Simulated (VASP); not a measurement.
# Fe (P6_3/mmc) in VASP: a series of runs

Runs on Fe. Level: RPBE. Tasks: single point.

All numbers are computed with VASP 6.6.1; they aren't measurements. Logs are shortened: lines on timing, memory, paths and dates and some standing lists are left out, and cuts for length are marked.

### 1 The cell of the first run

Symmetry: P6_3/mmc, No. 194, hexagonal system. The conventional cell has a = 2.375 Å, b = 2.375 Å, c = 3.757 Å, α = 90.00°, β = 90.00°, γ = 120.00°. Within 3.1 Å of Fe (site symmetry -6m2) lie 12 Fe at 2.33 to 2.38 Å.

### 2 Single point, RPBE (volume scaled by 0.88)

INCAR reads:

```
SYSTEM = Fe
PREC     = Accurate       ! precision mode
ENCUT    = 600            ! plane-wave cutoff, eV
EDIFF    = 1E-6           ! SCF threshold, eV
ISMEAR   = -1             ! smearing method
SIGMA    = 0.1            ! smearing width, eV
LREAL    = .False.        ! projectors in reciprocal space
LASPH    = .True.         ! aspherical terms in the spheres
NELM     = 120            ! most SCF steps
ALGO     = Normal         ! electronic algorithm
ISIF     = 2              ! what is computed and relaxed
LWAVE    = .False.        ! write WAVECAR
LCHARG   = .False.        ! write CHGCAR
GGA      = RP             ! functional
NBANDS   = 23             ! bands
GGA_COMPAT= .False.
```

KPOINTS reads:

```
Automatic mesh
0
Gamma
  16 16 9
  0 0 0
```

POSCAR reads:

```
Fe
1.0
    2.3754935830      0.0000000000      0.0000000000
   -1.1877467915      2.0572377894      0.0000000000
    0.0000000000      0.0000000000      3.7569390017
Fe
2
Direct
    0.3333333333      0.6666666667      0.2500000000
    0.6666666667      0.3333333333      0.7500000000
```

Potentials or basis: VASP PAW PBE potentials, release 64 (Fe_sv).

Launch:

```bash
$ cat potpaw_PBE.64/Fe_sv/POTCAR > POTCAR
$ mpirun -np 1 vasp_std > vasp.out
```

OUTCAR:

```text
SYSTEM = Fe
   PREC = Accurate
   ENCUT = 600
   EDIFF = 1E-6
   ISMEAR = -1
   LREAL = .False.
   LASPH = .True.
   NELM = 120
   ISIF = 2
   GGA = RP

 ion  position               nearest neighbor table
   1  0.333  0.667  0.250-   2 2.33   2 2.33   2 2.33   2 2.33   2 2.33   2 2.33
   2  0.667  0.333  0.750-   1 2.33   1 2.33   1 2.33   1 2.33   1 2.33   1 2.33

  LATTYP: Found a hexagonal cell.
 ALAT       =     2.3754935830
 C/A-ratio  =     1.5815403706

  Lattice vectors:

 A1 = (   2.3754935830,   0.0000000000,   0.0000000000)
 A2 = (  -1.1877467915,   2.0572377894,   0.0000000000)
 A3 = (   0.0000000000,   0.0000000000,   3.7569390017)

Analysis of symmetry for initial positions (statically):
=====================================================================
 Subroutine PRICEL returns:
 Original cell was already a primitive cell.

 Routine SETGRP: Setting up the symmetry group for a
 hexagonal supercell.

 Subroutine GETGRP returns: Found 24 space group operations
 (whereof 12 operations were pure point group operations)
 out of a pool of 24 trial point group operations.

The static configuration has the point symmetry D_3d.
 The point group associated with its full space group is D_6h.

Analysis of symmetry for dynamics (positions and initial velocities):
=====================================================================
 Subroutine PRICEL returns:
 Original cell was already a primitive cell.

 Routine SETGRP: Setting up the symmetry group for a
 hexagonal supercell.

 Subroutine GETGRP returns: Found 24 space group operations
 (whereof 12 operations were pure point group operations)
 out of a pool of 24 trial point group operations.

The dynamic configuration has the point symmetry D_3d.
 The point group associated with its full space group is D_6h.

 Subroutine INISYM returns: Found 24 space group operations
 (whereof 12 operations are pure point group operations),
 and found     1 'primitive' translations

----------------------------------------------------------------------------------------

                                     Primitive cell

  volume of cell :      18.3600

  direct lattice vectors                    reciprocal lattice vectors
     2.375493583  0.000000000  0.000000000     0.420965145  0.243044340  0.000000000
    -1.187746791  2.057237789  0.000000000     0.000000000  0.486088679  0.000000000
     0.000000000  0.000000000  3.756939002     0.000000000  0.000000000  0.266174138

[... 73 lines left out ...]
 SYSTEM =  Fe
   PREC   = accura    normal or accurate (medium, high low for compatibility)
   ISTART =      0    job   : 0-new  1-cont  2-samecut
   ICHARG =      2    charge: 1-file 2-atom 10-const
   ISPIN  =      1    spin polarized calculation?
   LNONCOLLINEAR =      F non collinear calculations
   LSORBIT =      F    spin-orbit coupling
   LASPH  =      T    aspherical Exc in radial PAW
   ENCUT  =  600.0 eV  44.10 Ry    6.64 a.u.   4.74  4.74  7.50*2*pi/ulx,y,z
   NELM   =    120;   NELMIN=  2; NELMDL= -5     # of ELM steps
   EDIFF  = 0.1E-05   stopping-criterion for ELM
   LREAL  =      F    real-space projection
   EDIFFG = 0.1E-04   stopping-criterion for IOM
   NSW    =      0    number of steps for IOM
   IBRION =     -1    ionic relax: 0-MD 1-quasi-New 2-CG
   NFREE  =      0    steps in history (QN), initial steepest desc. (CG)
   ISIF   =      2    stress and relaxation
   ISYM   =      2    0-nonsym 1-usesym 2-fastsym
   POTIM  = 0.5000    time-step for ionic-motion
   TEBEG  =    0.0;   TEEND  =   0.0 temperature during run
   PSTRESS=    0.0 pullay stress
   NELECT =      32.0000    total number of electrons
   NUPDOWN=      -1.0000    fix difference up-down
   EMIN   =  10.00;   EMAX   =-10.00  energy-range for DOS
   EFERMI =   0.00;   METHOD = LEGACY
   ISMEAR =    -1;   SIGMA  =   0.10  broadening in eV -4-tet -1-fermi 0-gaus
   EFERMI_NEDOS =   21; number of points for ismear=-14 and -15
   IALGO  =     38    algorithm
   IMIX   =      4    mixing-type and parameters
     AMIX     =   0.40;   BMIX     =  1.00
     AMIX_MAG =   1.60;   BMIX_MAG =  1.00
  volume/ion in A,a.u.               =       9.18        61.95
  Fermi-wavevector in a.u.,A,eV,Ry     =   1.970156  3.723055 52.811223  3.881515
  Thomas-Fermi vector in A             =   2.992983
   LORBIT       =      0    0 simple, 1 ext, 2 COOP (PROOUT), +10 PAW based schemes
   GGA     = RP    functional components
   LHFCALC =     F    Hartree Fock is set to
   AEXX    =    0.0000 exact exchange contribution
   IVDW    =     0    specifies the selected vdW correction
   LEPSILON=     F    determine dielectric tensor
   LRPA    =     F    only Hartree local field effects (RPA)
 non-spin polarized calculation
  energy-cutoff  :      600.00
  volume of cell :       18.36
 maximum number of plane-waves:       633
 NGX is ok and might be reduce to    20
   NGX =  9   NGY =  9   NGZ = 15

 number of electron      31.9999997 magnetization

 Free energy of the ion-electron system (eV)
  ---------------------------------------------------
  ext. energy  EPLUGINS =         0.00000000
  ---------------------------------------------------
  free energy    TOTEN  =       -15.14611410 eV

  energy without entropy =      -15.07626504  energy(sigma->0) =      -15.11118957

 E-fermi :  16.0334     XC(G=0): -14.9974

 val. band max:       16.0294717757   @ k =   0.3750   0.1250   0.3333
 cond. band min:      16.0536546791   @ k =   0.0000   0.0000   0.1111
 fundamental gap:      0.0241829034
 Fermi energy:        16.0333725898

 k-point     1 :       0.0000    0.0000    0.0000
  band No.  band energies     occupation
      1     -71.5552      2.00000
      2     -71.3507      2.00000
      3     -37.9247      2.00000
      4     -37.1626      2.00000
      5     -37.1626      2.00000
      6     -37.0316      2.00000
[... 613 lines left out ...]
     22      28.1707      0.00000
     23      29.7542      0.00000

 [... further k-points ...]
[... 5 lines left out ...]
  --------------------------------------------------------------------------------------
  -------------------------------------------------------------------------------------
  Total        4.6506648      4.6506648      4.8522985     -0.0000000      0.0000000      0.0000000
  in kB      405.8383819    405.8383819    423.4338690     -0.0000000      0.0000000      0.0000000
  external PRESSURE =     411.7035443 kB  Pullay stress =       0.0000000 kB

 VOLUME and BASIS-vectors are now :
 -----------------------------------------------------------------------------
  energy-cutoff  :      600.00
  volume of cell :       18.36
      direct lattice vectors                 reciprocal lattice vectors
     2.375493583  0.000000000  0.000000000     0.420965145  0.243044340  0.000000000
    -1.187746791  2.057237789  0.000000000     0.000000000  0.486088679  0.000000000
     0.000000000  0.000000000  3.756939002     0.000000000  0.000000000  0.266174138

 POSITION                                       TOTAL-FORCE (eV/Angst)
 -----------------------------------------------------------------------------------
     -0.00000      1.37149      0.93923        -0.000000      0.000000      0.000000
      1.18775      0.68575      2.81770         0.000000     -0.000000      0.000000
 -----------------------------------------------------------------------------------
    total drift:                               -0.000000      0.000000     -0.000000

  FREE ENERGIE OF THE ION-ELECTRON SYSTEM (eV)
  ---------------------------------------------------
  free  energy   TOTEN  =       -15.1461141010 eV

  energy  without entropy=      -15.0762650376  energy(sigma->0) =      -15.11118957
```

OSZICAR:

```text
N       E                     dE             d eps       ncg     rms          rms(c)
DAV:   1     0.694853561599E+03    0.69485E+03   -0.21262E+04  6955   0.272E+03
DAV:   2     0.294699378592E+02   -0.66538E+03   -0.64475E+03  6907   0.843E+02
DAV:   3    -0.166024962420E+02   -0.46072E+02   -0.44803E+02  7734   0.278E+02
DAV:   4    -0.179258943309E+02   -0.13234E+01   -0.13219E+01  8472   0.599E+01
DAV:   5    -0.179810550736E+02   -0.55161E-01   -0.55160E-01  8018   0.118E+01    0.196E+01
DAV:   6    -0.153942966324E+02    0.25868E+01   -0.14822E+01  7318   0.801E+01    0.509E+00
DAV:   7    -0.151667658087E+02    0.22753E+00   -0.14992E+00  8069   0.276E+01    0.121E+00
DAV:   8    -0.151498966394E+02    0.16869E-01   -0.39055E-02  9463   0.337E+00    0.517E-01
DAV:   9    -0.151461467311E+02    0.37499E-02   -0.10316E-02  8079   0.230E+00    0.994E-02
DAV:  10    -0.151461061754E+02    0.40556E-04   -0.44904E-04  8722   0.412E-01    0.393E-02
DAV:  11    -0.151461135534E+02   -0.73780E-05   -0.35298E-05  8939   0.931E-02    0.111E-02
DAV:  12    -0.151461141010E+02   -0.54758E-06   -0.60862E-06  7038   0.488E-02
   1 F= -.15146114E+02 E0= -.15111190E+02  d E =-.698491E-01
```

Run time: 38 s. Hardware: 1 thread of Intel Xeon Platinum 8375C at 2.90GHz (Ice Lake), shared host; peak memory 0.18 GiB.

What came out:

| Item | Value |
| --- | --- |
| Free energy | -15.1461 eV |
| Pressure | 41.2 GPa |
| Band gap on the k mesh | zero (band 16 reaches 17.10 eV, above the bottom of band 17 at 14.92 eV) |

Stress tensor (GPa, compression positive):
```
40.58  0.00  0.00
 0.00 40.58  0.00
 0.00  0.00 42.34
```

Caveat: the PAW data sets were made with another functional, which shifts forces and pressure a little; the run has no spin polarisation. Spin polarisation is off, so any magnetic state and its effect on volume and gap are missing.

### 3 Single point, RPBE (volume scaled by 0.92)

INCAR reads:

```
SYSTEM = Fe
ALGO = Normal ; EDIFF = 1E-6
ENCUT = 600 ; GGA = RP
GGA_COMPAT = .False. ; ISIF = 2
ISMEAR = -1 ; LASPH = .True.
LCHARG = .True. ; LELF = .True.
LREAL = .False. ; LVHAR = .True.
LWAVE = .False. ; NBANDS = 23
NELM = 120 ; PREC = Accurate
SIGMA = 0.1
```

KPOINTS reads:

```
k-points
0
Gamma
  16 16 9
  0 0 0
```

POSCAR reads:

```
Fe
1.0
    2.4109539390      0.0000000000      0.0000000000
   -1.2054769695      2.0879473585      0.0000000000
    0.0000000000      0.0000000000      3.8130209863
Fe
2
Direct
    0.3333333333      0.6666666667      0.2500000000
    0.6666666667      0.3333333333      0.7500000000
```

Potentials or basis: VASP PAW PBE potentials, release 64 (Fe_sv).

Launch:

```bash
$ cat potpaw_PBE.64/Fe_sv/POTCAR > POTCAR
$ mpirun -np 1 vasp_std > vasp.out
```

Wall time 53 s (1 thread of Intel Xeon Platinum 8259CL at 2.50GHz (Skylake/Cascade Lake), shared host); peak memory 0.18 GiB.

It converged, with:

```yaml
Free_energy: -15.3300 eV
Pressure: 22.5 GPa
Band_gap_on_the_k_mesh: zero (band 16 reaches 16.16 eV, above the bottom of band 17 at 14.12 eV)
```

Stress tensor (GPa, compression positive):
```
22.14  0.00  0.00
 0.00 22.14  0.00
 0.00  0.00 23.21
```

Levels at points of the mesh, in eV from the Fermi level:
| k point | band 12 | band 13 | band 14 | band 15 | band 16 | band 17 | band 18 | band 19 | band 20 | band 21 |
| --- | --- | --- | --- | --- | --- | --- | --- | --- | --- | --- |
| (0.00, 0.00, 0.00) | -1.81 | -1.66 | -1.29 | -1.29 | -0.91 | -0.91 | 0.44 | 0.79 | 0.79 | 9.39 |
| (0.50, 0.00, 0.00) | -2.25 | -2.13 | -1.67 | -1.16 | 0.91 | 1.16 | 1.20 | 2.87 | 5.16 | 11.76 |

Caveat: the PAW data sets were made with another functional, which shifts forces and pressure a little; the run has no spin polarisation.
